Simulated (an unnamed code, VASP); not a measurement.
# One calculation of CaF2, two programs

The input INCAR:

```
ALGO = Normal ; EDIFF = 1E-6
ENCUT = 600 ; GGA = PE
GGA_COMPAT = F ; ISIF = 2
ISMEAR = 0 ; LASPH = T
LCHARG = T ; LELF = T
LREAL = F ; LVHAR = T
LWAVE = F ; NBANDS = 19
NELM = 120 ; PREC = Accurate
SIGMA = 0.05
```

Contents of KPOINTS:

```
k-points
0
Gamma
  8 8 8
```

The input POSCAR:

```
CaF2
1.0
    0.0000000000      2.7312500000      2.7312500000
    2.7312500000      0.0000000000      2.7312500000
    2.7312500000      2.7312500000      0.0000000000
Ca F
1 2
Direct
    0.0000000000      0.0000000000      0.0000000000
    0.2500000000      0.2500000000      0.2500000000
    0.7500000000      0.7500000000      0.7500000000
```

Input for the unnamed code:

```yaml
crystal:
  lattice:
    - [0.0, 2.73125, 2.73125]
    - [2.73125, 0.0, 2.73125]
    - [2.73125, 2.73125, 0.0]
  atoms:
    - { symbol: Ca, position: [0.0, 0.0, 0.0] }
    - { symbol: F, position: [0.25, 0.25, 0.25] }
    - { symbol: F, position: [0.75, 0.75, 0.75] }
basis:
  ecutwfc: 420
kpoints:
  mp_grid: { grid: [8, 8, 8] }
hamiltonian:
  xc: pbe
scf:
  occupations: { method: gaussian, width: 0.05 }
output:
  forces: true
  stress: true
  eigenvalues: true
```

Alike in both runs: task single point; functional PBE; k mesh 8 × 8 × 8; occupations gaussian, width 0.05 eV; no spin polarisation.

|  | VASP | unnamed code |
| --- | --- | --- |
| version | VASP 6.6.1 | unnamed code |
| potentials or method | VASP PAW PBE potentials, release 64 (Ca_sv, F) | scalar-relativistic, plane waves, PAW |
| plane-wave cutoff (eV) | 600 | 420 |
| valence electrons in the cell | 24 | 24 |

The unnamed code gave:

| Property | Result |
| --- | --- |
| gap on the k mesh at the Fermi level (eV) | 7.30 |
| least direct gap on the mesh (eV) | 7.55 |
| pressure (GPa) | 2.2 |

Q: Estimate VASP's values.

A: gap on the k mesh at the Fermi level (eV): 7.28; least direct gap on the mesh (eV): 7.53; pressure (GPa): 2.4.

With one functional, cell and mesh, what is left measures potentials, basis and numerics.

Time and hardware:

|  | unnamed code | VASP |
| --- | --- | --- |
| wall time | 1.6 s | not given |
| run on | 1 thread | 1 core |
| processor | Arm Neoverse V1 | Intel Xeon 8259CL |
| launch command | `dft run input.yaml --threads 1 --pin off --max-ram 2560MiB --backend cpu --events-out ev --progress --plain --runs-dir out` | `mpirun -np 1 vasp_std > vasp.out` |

Each run was timed once on a shared host, so it is rough. A run may also have computed things that aren't shown. The unnamed code was a development build. These times show the scale of the cost.
